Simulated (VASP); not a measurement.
A run of VASP 6.6.1:

INCAR

```
PREC = Accurate ; ENCUT = 520
EDIFF = 1E-6 ; ISMEAR = 0
SIGMA = 0.1 ; LREAL = F
LASPH = T ; NELM = 60
ALGO = Normal ; ISIF = 2
LWAVE = F ; LCHARG = F
GGA = PE ; NBANDS = 16
```

The input KPOINTS:

```
Automatic mesh
0
Gamma
  4 4 4
```

Contents of POSCAR:

```
Si3As
1.0
    4.0577092374      0.0000000000      0.0000000000
    0.0000000000      4.0577092374      0.0000000000
    0.0000000000      0.0000000000      4.0577092374
Si As
3 1
Direct
    0.0000000000      0.5000000000      0.5000000000
    0.5000000000      0.0000000000      0.5000000000
    0.5000000000      0.5000000000      0.0000000000
    0.0000000000      0.0000000000      0.0000000000
```

Potentials or basis: VASP PAW PBE potentials, release 64 (Si, As).

The run is started by

```sh
$ cat potpaw_PBE.64/Si/POTCAR potpaw_PBE.64/As/POTCAR > POTCAR
$ mpirun -np 1 vasp_std > vasp.out
```

Hardware: 1 thread of Intel Xeon 8481C, on a shared host.

Question: How long does it take, and how much memory?

Answer: Wall time 9.1 s on 1 thread of Intel Xeon 8481C (shared host), peak memory 0.16 GiB. Counts: scf iterations 12, k points 10.
